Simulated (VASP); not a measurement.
Set up this calculation in VASP 6.6.1, as the native input.

```yaml
Task: single point
Functional: PBEsol
Potentials_or_basis: VASP PAW PBE potentials, release 64 (Fe, Ni)
Cutoff: 520 eV
k_mesh: 16 × 16 × 16
Occupations: gaussian, width 0.1 eV
Spin: no spin polarisation
Dipole_correction: no
Further_INCAR_settings: ALGO = Fast; EDIFF = 1e-06; NBANDS = 27
```

The structure of FeNi3 lies in POSCAR:

```
FeNi3
1.0
   -1.8240172861      1.8240172861      3.6538504384
    1.8240172861     -1.8240172861      3.6538504384
    1.8240172861      1.8240172861     -3.6538504384
Fe Ni
1 3
Direct
    0.0000000000      0.0000000000      0.0000000000
    0.5000000000      0.5000000000      0.0000000000
    0.7500000000      0.2500000000      0.5000000000
    0.2500000000      0.7500000000      0.5000000000
```

These files were run (other wordings do the same):

INCAR

```
ALGO     = Fast           # electronic algorithm
EDIFF    = 1E-6           # SCF threshold, eV
ENCUT    = 520            # plane-wave cutoff, eV
GGA      = PS             # functional
ISIF     = 2              # what is computed and relaxed
ISMEAR   = 0              # smearing method
LASPH    = True           # aspherical terms in the spheres
LCHARG   = True           # write CHGCAR
LELF     = True           # ELF
LREAL    = False          # projectors in reciprocal space
LVHAR    = True         
LWAVE    = False          # write WAVECAR
NBANDS   = 27             # bands
NELM     = 80             # most SCF steps
PREC     = Accurate       # precision mode
SIGMA    = 0.1            # smearing width, eV
```

KPOINTS

```
k-points
0
Gamma
  16 16 16
```

Potentials or basis: VASP PAW PBE potentials, release 64 (Fe, Ni).

Run with:

```sh
$ cat potpaw_PBE.64/Fe/POTCAR potpaw_PBE.64/Ni/POTCAR > POTCAR
$ mpirun -np 1 vasp_std > vasp.out
```

It gave:

```json
{
 "Pressure": "-29.1 GPa",
 "Band gap on the k mesh": "zero (bands 19 and 20 overlap by 0.55 eV)"
}
```

Caveat: the cell stands under tension; the PAW data sets were made with another functional, which shifts forces and pressure a little; the run has no spin polarisation.

Run time: 7.1 min on 1 thread of AMD EPYC 9R45 96-Core Processor (Zen 5), with other jobs on the host, peak memory 0.5 GiB.
